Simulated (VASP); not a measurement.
# AlGa7As8 (F-43m) in VASP: a series of runs, part 2 of 2

VASP 6.6.1.

## 3. Relaxation of cell and atoms, PBEsol

This run uses another cell than the first one, of 22.73 Å³/atom.

The input, INCAR:

```
  PREC = Accurate
  ENCUT = 600
  EDIFF = 1E-7
  ISMEAR = 0
  SIGMA = 0.03
  LREAL = False
  LASPH = True
  NELM = 80
  ALGO = Normal
  ISIF = 3
  LWAVE = False
  LCHARG = False
  GGA = PS
  IBRION = 2
  NSW = 90
  EDIFFG = -0.005
  KPAR = 8
```

The input, KPOINTS:

```
regular mesh
0
Gamma
  6 6 6
```

The input, POSCAR:

```
AlGa7As8                                
1.0
   -5.6656763938      5.6656763938      0.0000000000
   -5.6656763938      0.0000000000      5.6656763938
    0.0000000000      5.6656763938      5.6656763938
  Al              Ga              As            
     1     7     8
Direct
     0.0000000000000000    0.0000000000000000    1.0000000000000000
     0.5001198034298854    0.9998801965701146    0.9998801965701146
     0.9998801965701146    0.5001198034298854    0.9998801965701146
     0.9998801965701146    0.9998801965701146    0.5001198034298854
     0.5001198034298854    0.5001198034298854    0.9998801965701146
     0.5001198034298854    0.9998801965701146    0.5001198034298854
     0.9998801965701146    0.5001198034298854    0.5001198034298854
     0.5000000000000000    0.5000000000000000    0.5000000000000000
     0.8749736172211405    0.8749736172211405    0.3750791483365781
     0.3750049077680127    0.8749852766959617    0.3750049077680127
     0.8749852766959617    0.3750049077680127    0.3750049077680127
     0.8749736172211405    0.8749736172211405    0.8749736172211405
     0.3750049077680127    0.3750049077680127    0.3750049077680127
     0.3750791483365781    0.8749736172211405    0.8749736172211405
     0.8749736172211405    0.3750791483365781    0.8749736172211405
     0.3750049077680127    0.3750049077680127    0.8749852766959617
```

Potentials or basis: VASP PAW PBE potentials, release 64 (Al, Ga_d, As).

Command:

```sh
cat potpaw_PBE.64/Al/POTCAR potpaw_PBE.64/Ga_d/POTCAR potpaw_PBE.64/As/POTCAR > POTCAR
mpirun -np 8 vasp_std > vasp.out
```

OUTCAR:

```text
PREC = Accurate
   ENCUT = 600
   EDIFF = 1E-7
   ISMEAR = 0
   LREAL = False
   LASPH = True
   NELM = 80
   ISIF = 3
   GGA = PS
   IBRION = 2
   NSW = 90
   EDIFFG = -0.005

 ion  position               nearest neighbor table
   1  0.000  0.000  0.000-   9 2.45  14 2.45  15 2.45  12 2.45
   2  0.500  1.000  1.000-  12 2.45  14 2.45  10 2.45  16 2.45
   3  1.000  0.500  1.000-  12 2.45  15 2.45  11 2.45  16 2.45
   4  1.000  1.000  0.500-  12 2.45   9 2.45  11 2.45  10 2.45
   5  0.500  0.500  1.000-  14 2.45  15 2.45  16 2.45  13 2.45
   6  0.500  1.000  0.500-   9 2.45  14 2.45  10 2.45  13 2.45
[... 8 lines left out ...]
  15  0.875  0.375  0.875-   5 2.45   7 2.45   3 2.45   1 2.45
  16  0.375  0.375  0.875-   8 2.45   5 2.45   2 2.45   3 2.45

  LATTYP: Found a face centered cubic cell.
 ALAT       =    11.3313527876

  Lattice vectors:

 A1 = (  -5.6656763938,   5.6656763938,   0.0000000000)
 A2 = (  -5.6656763938,   0.0000000000,   5.6656763938)
 A3 = (   0.0000000000,   5.6656763938,   5.6656763938)

Analysis of symmetry for initial positions (statically):
=====================================================================
 Subroutine PRICEL returns:
 Original cell was already a primitive cell.

 Routine SETGRP: Setting up the symmetry group for a
 face centered cubic supercell.

 Subroutine GETGRP returns: Found 24 space group operations
 (whereof 24 operations were pure point group operations)
 out of a pool of 48 trial point group operations.

The static configuration has the point symmetry T_d .

Analysis of symmetry for dynamics (positions and initial velocities):
=====================================================================
 Subroutine PRICEL returns:
[... 216 lines left out ...]
 -----------------------------------------------------------------------------------
    total drift:                                0.000006     -0.000006     -0.000006

  FREE ENERGIE OF THE ION-ELECTRON SYSTEM (eV)
  ---------------------------------------------------
  free  energy   TOTEN  =       -73.6865505459 eV

  energy  without entropy=      -73.6865505459  energy(sigma->0) =      -73.68655055

--------------------------------------- Ionic step        2  -------------------------------------------

 number of electron     134.0000072 magnetization

 Free energy of the ion-electron system (eV)
  ---------------------------------------------------
  ext. energy  EPLUGINS =         0.00000000
  ---------------------------------------------------
  free energy    TOTEN  =       -73.68655761 eV

  energy without entropy =      -73.68655761  energy(sigma->0) =      -73.68655761

 E-fermi :   3.9029     XC(G=0):  -9.6744

 val. band max:        3.7425016044   @ k =   0.0000   0.0000   0.0000
 cond. band min:       4.2806284572   @ k =   0.0000   0.0000   0.0000
 fundamental gap:      0.5381268529
 Fermi energy:         3.9029189903

 k-point     1 :       0.0000    0.0000    0.0000
  band No.  band energies     occupation
      1     -11.0673      2.00000
      2     -11.0673      2.00000
      3     -11.0673      2.00000
      4     -11.0466      2.00000
      5     -11.0230      2.00000
      6     -11.0230      2.00000
[... 1301 lines left out ...]
     78       7.7324      0.00000
     79       7.7752      0.00000
 [bands above 79 left out]

------------------------ aborting loop because EDIFF is reached ----------------------------------------

  FORCE on cell =-STRESS in cart. coord.  units (eV):
  Direction    XX          YY          ZZ          XY          YZ          ZX
  --------------------------------------------------------------------------------------
  -------------------------------------------------------------------------------------
  Total       -0.0231292     -0.0231292     -0.0231292      0.0000000     -0.0000000     -0.0000000
  in kB       -0.1018621     -0.1018621     -0.1018621      0.0000000     -0.0000000     -0.0000000
  external PRESSURE =      -0.1018621 kB  Pullay stress =       0.0000000 kB

 VOLUME and BASIS-vectors are now :
 -----------------------------------------------------------------------------
  energy-cutoff  :      600.00
  volume of cell :      363.80
      direct lattice vectors                 reciprocal lattice vectors
    -5.665993692  5.665993692 -0.000000000    -0.088245774  0.088245774 -0.088245774
    -5.665993692  0.000000000  5.665993692    -0.088245774 -0.088245774  0.088245774
     0.000000000  5.665993692  5.665993692     0.088245774  0.088245774  0.088245774

 POSITION                                       TOTAL-FORCE (eV/Angst)
 -----------------------------------------------------------------------------------
    -11.33199     11.33199     11.33199        -0.000000      0.000000      0.000000
     -8.49899      8.49899     11.33037        -0.000000      0.000000     -0.001482
     -8.49899     11.33037      8.49899        -0.000000     -0.001482      0.000000
    -11.33037      8.49899      8.49899         0.001482      0.000000      0.000000
     -5.66761      8.49899      8.49899        -0.001482      0.000000      0.000000
     -8.49899      5.66761      8.49899        -0.000000      0.001482      0.000000
[... 8 lines left out ...]
     -7.08282      9.91516      7.08282         0.000048      0.000048     -0.000048
     -4.24953      7.08245      7.08245         0.000382      0.000382      0.000382
 -----------------------------------------------------------------------------------
    total drift:                                0.000006     -0.000006     -0.000006

  FREE ENERGIE OF THE ION-ELECTRON SYSTEM (eV)
  ---------------------------------------------------
  free  energy   TOTEN  =       -73.6865576060 eV

  energy  without entropy=      -73.6865576060  energy(sigma->0) =      -73.68655761

 reached required accuracy - stopping structural energy minimisation
```

OSZICAR:

```text
N       E                     dE             d eps       ncg     rms          rms(c)
DAV:   1     0.143302283481E+04    0.14330E+04   -0.61956E+04  2864   0.247E+03
DAV:   2     0.244313581073E+03   -0.11887E+04   -0.11457E+04  2600   0.727E+02
DAV:   3    -0.483599590311E+02   -0.29267E+03   -0.28070E+03  3168   0.223E+02
[... 16 lines left out ...]
DAV:   1    -0.736865806333E+02   -0.30060E-04   -0.19651E-03  3632   0.236E-01    0.321E-02
DAV:   2    -0.736865641757E+02    0.16458E-04   -0.13155E-04  3264   0.946E-02    0.144E-02
DAV:   3    -0.736865583654E+02    0.58103E-05   -0.17489E-05  3776   0.273E-02    0.331E-03
DAV:   4    -0.736865576505E+02    0.71494E-06   -0.34658E-06  2808   0.226E-02    0.129E-03
DAV:   5    -0.736865576060E+02    0.44547E-07   -0.59879E-07  2408   0.919E-03
   2 F= -.73686558E+02 E0= -.73686558E+02  d E =-.706009E-05
```

CONTCAR:

```text
AlGa7As8
   1.00000000000000
    -5.6659936921332914    5.6659936921332914   -0.0000000000000000
    -5.6659936921332914    0.0000000000000000    5.6659936921332914
     0.0000000000000000    5.6659936921332914    5.6659936921332914
  Al              Ga              As
     1     7     8
Direct
     1.0000000000000000    1.0000000000000000    1.0000000000000000
     0.5001429557117641    0.9998570442882359    0.9998570442882359
     0.9998570442882359    0.5001429557117641    0.9998570442882359
     0.9998570442882359    0.9998570442882359    0.5001429557117641
     0.5001429557117641    0.5001429557117641    0.9998570442882359
     0.5001429557117641    0.9998570442882359    0.5001429557117641
[... 8 lines left out ...]
     0.8749713219648547    0.3750860341054288    0.8749713219648547
     0.3750033731576349    0.3750033731576349    0.8749898805271022

  0.00000000E+00  0.00000000E+00  0.00000000E+00
  0.00000000E+00  0.00000000E+00  0.00000000E+00
  0.00000000E+00  0.00000000E+00  0.00000000E+00
  0.00000000E+00  0.00000000E+00  0.00000000E+00
  0.00000000E+00  0.00000000E+00  0.00000000E+00
  0.00000000E+00  0.00000000E+00  0.00000000E+00
[... 8 lines left out ...]
  0.00000000E+00  0.00000000E+00  0.00000000E+00
  0.00000000E+00  0.00000000E+00  0.00000000E+00
```

Run time: 9 min. Hardware: 8 MPI ranks of AMD EPYC 7R43 (Zen 3), shared host; peak memory 0.88 GiB.

Results:

```
Free energy                           : -73.6866 eV
Relaxed volume                        : 22.74 Å³/atom
Relaxed cell                          : a = 8.013 Å, b = 8.013 Å, c = 8.013 Å, α = 60.00°, β = 60.00°, γ = 60.00°
Space group after relaxing (to 0.1 Å) : F-43m (No. 216)
Energy gained by relaxing             : 0.0 meV/atom
Ionic steps                           : 2
Pressure after relaxing               : 0.0 GPa
Band gap on the k mesh                : 0.54 eV
```

Final structure:
```xyz
16
Lattice="-5.6660 5.6660 0.0000 -5.6660 0.0000 5.6660 0.0000 5.6660 5.6660" Properties=species:S:1:pos:R:3 pbc="T T T"
Al  -11.3320   11.3320   11.3320
Ga   -8.4990    8.4990   11.3304
Ga   -8.4990   11.3304    8.4990
Ga  -11.3304    8.4990    8.4990
Ga   -5.6676    8.4990    8.4990
Ga   -8.4990    5.6676    8.4990
Ga   -8.4990    8.4990    5.6676
Ga   -5.6660    5.6660    5.6660
As   -9.9152    7.0828    7.0828
As   -7.0825    4.2495    7.0825
As   -7.0825    7.0825    4.2495
As   -9.9152    9.9152    9.9152
As   -4.2495    4.2495    4.2495
As   -7.0828    7.0828    9.9152
As   -7.0828    9.9152    7.0828
As   -4.2495    7.0825    7.0825
```

Caveat: the PAW data sets were made with another functional, which shifts forces and pressure a little.
